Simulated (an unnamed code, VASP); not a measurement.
# Two plane-wave programs on KF

The input INCAR:

```
SYSTEM = KF
PREC     = Accurate       ! precision mode
ENCUT    = 520            ! plane-wave cutoff, eV
EDIFF    = 1E-7           ! SCF threshold, eV
ISMEAR   = 0              ! smearing method
SIGMA    = 0.01           ! smearing width, eV
LREAL    = .FALSE.        ! projectors in reciprocal space
LASPH    = .TRUE.         ! aspherical terms in the spheres
NELM     = 80             ! most SCF steps
ALGO     = Normal         ! electronic algorithm
ISIF     = 2              ! what is computed and relaxed
LWAVE    = .FALSE.        ! write WAVECAR
LCHARG   = .FALSE.        ! write CHGCAR
GGA      = PE             ! functional
NBANDS   = 24             ! bands
```

File KPOINTS:

```
regular mesh
0
G
  6 6 4
  0 0 0
```

POSCAR

```
KF
1.0
    4.5002676635      0.0000000000      0.0000000000
   -2.2501338317      3.8973461204      0.0000000000
    0.0000000000      0.0000000000      5.3216829621
K F
2 2
Direct
    0.3333333333      0.6666666667      0.2500000000
    0.6666666667      0.3333333333      0.7500000000
    0.6666666667      0.3333333333      0.2500000000
    0.3333333333      0.6666666667      0.7500000000
```

Input for the unnamed code:

```yaml
crystal:
  lattice:
    - [4.5002676635, 0.0, 0.0]
    - [-2.2501338317, 3.8973461204, 0.0]
    - [0.0, 0.0, 5.3216829621]
  atoms:
    - { symbol: K, position: [0.3333333333, 0.6666666667, 0.25] }
    - { symbol: K, position: [0.6666666667, 0.3333333333, 0.75] }
    - { symbol: F, position: [0.6666666667, 0.3333333333, 0.25] }
    - { symbol: F, position: [0.3333333333, 0.6666666667, 0.75] }
kpoints:
  mp_grid: { grid: [6, 6, 4] }
hamiltonian:
  xc: pbe
scf:
  occupations: { method: fixed }
  n_extra_bands: 5
output:
  forces: true
  stress: true
  eigenvalues: true
```

Alike in both runs: task single point; functional PBE; k mesh 6 × 6 × 4; no spin polarisation.

```csv
,VASP,unnamed code
version,VASP 6.6.1,unnamed code
potentials or method,"VASP PAW PBE potentials, release 64 (K_sv, F)","plane waves, PAW"
plane-wave cutoff (eV),520,420
occupations,"gaussian, width 0.01 eV",fixed
valence electrons in the cell,32,32
```

|  | VASP | unnamed code | unnamed code less VASP |
| --- | --- | --- | --- |
| gap on the k mesh at the Fermi level (eV) | 5.33 | 5.34 | +0.014 |
| pressure (GPa) | 0.8 | 0.8 | -0.03 |
| traceless stress, the component that is largest in VASP (GPa) | 0.05 | 0.04 | -0.011 |

Run times:

|  | unnamed code | VASP |
| --- | --- | --- |
| wall time | 1.4 s | not given |
| run on | 2 threads | 1 core |
| processor | Arm Neoverse V1 | Intel Xeon 8259CL |
| launch command | `dft run input.yaml --threads 2 --pin off --max-ram 2764MiB --backend cpu --events-out ev --progress --plain --runs-dir out` | `mpirun -np 1 vasp_std > vasp.out` |

Each run was timed once on a shared host, so it is rough. A time includes anything else that the run computed. The unnamed code was a development build. These times show the scale of the cost.
